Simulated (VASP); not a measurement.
The system is HfGe3.

```
Hf Ge
1.0
     4.14354    0.00000    0.00000
     0.00000    4.14354    0.00000
     0.00000    0.00000    4.14354
Hf Ge
1 3
Direct
  0.00000 0.00000 0.00000
  0.00000 0.50000 0.50000
  0.50000 0.00000 0.50000
  0.50000 0.50000 0.00000
```

```yaml
Program: VASP 6.6.1
Task: relaxation of cell and atoms
Functional: PBE
Potentials_or_basis: VASP PAW PBE potentials, release 64 (Hf_pv, Ge_d)
Cutoff: 600 eV
k_mesh: 12 × 12 × 12
Occupations: gaussian, width 0.1 eV
Spin: no spin polarisation
```

At the start: pressure 3.1 GPa; volume 17.79 Å³/atom.

Question: How do energy, volume and symmetry change on relaxing?

Answer: Over 3 steps the energy falls by 5.5 meV/atom and the volume is 18.36 Å³/atom (+3.3 %); space group Pm-3m (No. 221, to 0.1 Å) before and after.

Step by step:
```
step  energy change (eV)  largest force (eV/Å)  pressure (GPa)  volume (Å³)
   1              0.0000                0.0000            3.14        71.14
   2             -0.0154                0.0000           -1.57        74.79
   3             -0.0220                0.0000           -0.01        73.46
```

Final structure:
```
CELL_PARAMETERS angstrom
4.18804 0.00000 0.00000
0.00000 4.18804 0.00000
0.00000 0.00000 4.18804
ATOMIC_POSITIONS crystal
Hf 0.00000 0.00000 0.00000
Ge 0.00000 0.50000 0.50000
Ge 0.50000 0.00000 0.50000
Ge 0.50000 0.50000 0.00000
```

Time and hardware: the PBE cell relaxation behind this (4 atoms in its input) needed 27 min on one MPI rank of virtual AMD Turin. Command: `mpirun -np 1 vasp_std > vasp.out`. The host was shared with other jobs.
